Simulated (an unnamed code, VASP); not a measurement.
## GaN: VASP beside the unnamed code

```
CELL_PARAMETERS angstrom
3.20657 0.00000 0.00000
-1.60329 2.77697 0.00000
0.00000 0.00000 17.50000
ATOMIC_POSITIONS crystal
Ga 0.33333 0.66667 0.25714
Ga 0.50000 0.00000 0.49143
N 0.66667 0.33333 0.25714
N 0.16667 0.33333 0.49143
```

Alike in both runs: task single point; functional PBE; dispersion D3(BJ); k mesh 9 × 9 × 1; occupations gaussian, width 0.05 eV; no spin polarisation.

|  | VASP | unnamed code |
| --- | --- | --- |
| version | VASP 6.6.1 | unnamed code |
| potentials or method | VASP PAW PBE potentials, release 64 (Ga_d, N) | scalar-relativistic, plane waves, PAW |
| plane-wave cutoff (eV) | 520 | 420 |
| valence electrons in the cell | 36 | 36 |

|  | VASP | unnamed code | unnamed code less VASP |
| --- | --- | --- | --- |
| gap on the k mesh at the Fermi level (eV) | 1.86 | 1.86 | 0.000 |
| least direct gap on the mesh (eV) | 2.18 | 2.17 | -0.012 |
| rms of the force components (eV/Å) | 0.034 | 0.034 | +0.0002 |

Cost of the runs:

|  | VASP | unnamed code |
| --- | --- | --- |
| wall time | not given | 8.5 s |
| run on | 1 core | 1 thread |
| processor | Intel Xeon 8259CL | Arm Neoverse V2 |
| launch command | `mpirun -np 1 vasp_std > vasp.out` | `dft run input.yaml --threads 1 --pin off --max-ram 3072MiB --backend cpu --events-out ev --progress --plain --runs-dir out` |

Each run was timed once on a shared host, so it is rough. A run may also have computed things that aren't shown. The unnamed code was a development build. These times show the scale of the cost.
